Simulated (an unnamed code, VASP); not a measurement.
## One calculation of CsGa2, two programs

```
Cs Ga
1.0
    -1.85456    1.85456    6.60586
     1.85456   -1.85456    6.60586
     1.85456    1.85456   -6.60586
Cs Ga
1 2
Direct
  0.00000 0.00000 0.00000
  0.36500 0.36500 0.00000
  0.63500 0.63500 0.00000
```

Alike in both runs: task single point; functional PBE; k mesh 6 × 6 × 6; occupations gaussian, width 0.1 eV; no spin polarisation.

|  | VASP | unnamed code |
| --- | --- | --- |
| version | VASP 6.6.1 | unnamed code |
| potentials or method | VASP PAW PBE potentials, release 64 (Cs_sv, Ga_d) | scalar-relativistic, plane waves, PAW |
| plane-wave cutoff (eV) | 520 | 420 |
| valence electrons in the cell | 35 | 35 |

The unnamed code gave:

```
gap on the k mesh at the Fermi level (eV)                     : none
pressure (GPa)                                                : 6.1
traceless stress, the component that is largest in VASP (GPa) : -2.88
rms of the force components (eV/Å)                            : 0.843
```

Problem. Estimate VASP's values.

Solution. gap on the k mesh at the Fermi level (eV): none; pressure (GPa): 6.1; traceless stress, the component that is largest in VASP (GPa): -2.91; rms of the force components (eV/Å): 0.855.

Atom by atom the forces differ by 0.012 eV/Å (rms over components). A gap of «none» marks a metal or a gap that the smearing closes. The functional is the same, so the differences come from potentials, cutoffs and numerics.

The k mesh is coarse, so the values compare programs but aren't converged. Neither program's run includes spin-orbit coupling.

Time and hardware:

- unnamed code: 5.8 s of wall time on 1 thread of an Intel Xeon Platinum 8259CL (Skylake/Cascade Lake), started by `dft run input.yaml --threads 1 --pin off --max-ram 2560MiB --backend cpu --events-out ev --progress --plain --runs-dir out`.

Each time is that of a single run on a host shared with other jobs, which can slow it. A time includes anything else that the run computed. The unnamed code was a development build. These times show the scale of the cost.
